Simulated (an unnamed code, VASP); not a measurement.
KRbF2: VASP beside the unnamed code

POSCAR

```
KRbF2
1.0
    1.9328291965      1.1159194569      6.3452294827
   -1.9328291965      1.1159194569      6.3452294827
    0.0000000000     -2.2318389138      6.3452294827
K Rb F
1 1 2
Direct
    1.0000000000      0.0000000000      0.0000000000
    0.5000000000      0.5000000000      0.5000000000
    0.2548798257      0.2548798257      0.2548798257
    0.7451201743      0.7451201743      0.7451201743
```

File INCAR.step1:

```
SYSTEM = KRbF2
PREC     = Accurate       ! precision mode
ENCUT    = 520            ! plane-wave cutoff, eV
ISMEAR   = 0              ! smearing method
SIGMA    = 0.01           ! smearing width, eV
LREAL    = .FALSE.        ! projectors in reciprocal space
LASPH    = .TRUE.         ! aspherical terms in the spheres
NELM     = 100            ! most SCF steps
NBANDS   = 24             ! bands
GGA      = PE             ! functional
ALGO     = Normal         ! electronic algorithm
EDIFF    = 1E-4           ! SCF threshold, eV
LWAVE    = .TRUE.         ! write WAVECAR
LCHARG   = .FALSE.        ! write CHGCAR
```

File INCAR.step2:

```
SYSTEM = KRbF2
PREC     = Accurate       ! precision mode
ENCUT    = 520            ! plane-wave cutoff, eV
EDIFF    = 1E-6           ! SCF threshold, eV
ISMEAR   = 0              ! smearing method
SIGMA    = 0.01           ! smearing width, eV
LREAL    = .FALSE.        ! projectors in reciprocal space
LASPH    = .TRUE.         ! aspherical terms in the spheres
NELM     = 100            ! most SCF steps
ALGO     = Normal         ! electronic algorithm
ISIF     = 2              ! what is computed and relaxed
LWAVE    = .FALSE.        ! write WAVECAR
LCHARG   = .FALSE.        ! write CHGCAR
METAGGA  = R2SCAN         ! meta-GGA
LMIXTAU  = .TRUE.       
NBANDS   = 24             ! bands
ISTART   = 1
```

The input KPOINTS:

```
Automatic mesh
0
G
  8 8 8
  0 0 0
```

Input for the unnamed code:

```yaml
crystal:
  lattice:
    - [1.9328291965, 1.1159194569, 6.3452294827]
    - [-1.9328291965, 1.1159194569, 6.3452294827]
    - [0.0, -2.2318389138, 6.3452294827]
  atoms:
    - { symbol: K, position: [1.0, 0.0, 0.0] }
    - { symbol: Rb, position: [0.5, 0.5, 0.5] }
    - { symbol: F, position: [0.2548798257, 0.2548798257, 0.2548798257] }
    - { symbol: F, position: [0.7451201743, 0.7451201743, 0.7451201743] }
kpoints:
  mp_grid: { grid: [8, 8, 8] }
  band_path:
    path:
      - [0.0, 0.0, 0.0]
      - [0.5, 0.5, 0.5]
      - [0.8127137553, 0.1872862447, 0.5]
      - [0.5, -0.1872862447, 0.1872862447]
      - [0.5, 0.0, 0.0]
      - [0.3436431224, -0.3436431224, 0.0]
      - [0.6563568776, 0.0, 0.3436431224]
      - [0.5, 0.0, 0.5]
    npoints: 1
hamiltonian:
  xc: r2scan
scf:
  occupations: { method: fixed }
  n_extra_bands: 5
output:
  forces: true
  stress: true
  eigenvalues: true
```

Alike in both runs: task single point; functional r2SCAN; k mesh 8 × 8 × 8; no spin polarisation.

|  | VASP | unnamed code |
| --- | --- | --- |
| version | VASP 6.6.1 | unnamed code |
| potentials or method | VASP PAW PBE potentials, release 64 (K_sv, Rb_sv, F) | plane waves, PAW |
| plane-wave cutoff (eV) | 520 | 500 |
| occupations | gaussian, width 0.01 eV | fixed |
| valence electrons in the cell | 32 | 32 |

```csv
,VASP,unnamed code,unnamed code less VASP
gap on the k mesh at the Fermi level (eV),6.64,6.65,+0.002
pressure (GPa),0.0,0.0,+0.02
```

VASP's potentials were made for PBE, not for r2SCAN.

Time and hardware:

- unnamed code: 9.5 s of wall time on 2 threads of an Arm Neoverse V1, started by `dft run input.yaml --threads 2 --pin off --max-ram 2764MiB --backend cpu --events-out ev --progress --plain --runs-dir out`.

Each run was timed once on a shared host, so it is rough. A run may also have computed things that aren't shown. The unnamed code was a development build. These times show the scale of the cost.
